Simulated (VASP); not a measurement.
Set up this calculation in VASP 6.6.1, as the native input.

| Property | Result |
| --- | --- |
| Task | single point |
| Functional | PBEsol |
| Potentials or basis | VASP PAW PBE potentials, release 64 (K_sv) |
| Cutoff | 520 eV |
| k mesh | 8 × 8 × 4 |
| Occupations | gaussian, width 0.1 eV |
| Spin | no spin polarisation |
| Dipole correction | no |
| Further INCAR settings | ALGO = Fast; EDIFF = 1e-06; NBANDS = 16 |

The structure of K lies in POSCAR:

```
K
1.0
    4.3974029073      0.0335926847     -0.0086394276
    0.0321271819      4.4186442642      0.0138153384
   -2.1697769485     -2.1783993724      8.0095325755
K
2
Direct
    0.4054566042      0.6336452586      0.7554036929
    0.5985374500      0.3586943875      0.2321180271
```

This cell differs from its parent crystal: atoms moved at random and the cell strained at random.

One way to write it, as run:

INCAR

```
SYSTEM = K
ALGO = Fast
EDIFF = 1E-6
ENCUT = 520
GGA = PS
ISIF = 2
ISMEAR = 0
LASPH = .True.
LCHARG = .False.
LREAL = .False.
LWAVE = .False.
NBANDS = 16
NELM = 100
PREC = Accurate
SIGMA = 0.1
```

KPOINTS

```
k-points
0
Gamma
  8 8 4
  0 0 0
```

Potentials or basis: VASP PAW PBE potentials, release 64 (K_sv).

Command:

```bash
$ cat potpaw_PBE.64/K_sv/POTCAR > POTCAR
$ mpirun -np 1 vasp_std > vasp.out
```

Results of the run:

```yaml
Pressure: -0.1 GPa
Largest_force: 0.066 eV/Å
Band_gap_on_the_k_mesh: zero (band 9 reaches 1.05 eV, above the bottom of band 10 at -1.63 eV)
```

Caveat: the cell differs from its parent crystal (atoms moved at random and the cell strained at random); the PAW data sets were made with another functional, which shifts forces and pressure a little.

Wall time 110 s on 1 thread of Intel(R) Xeon(R) 6975P-C (Granite Rapids), on a shared host, peak memory 0.44 GiB.
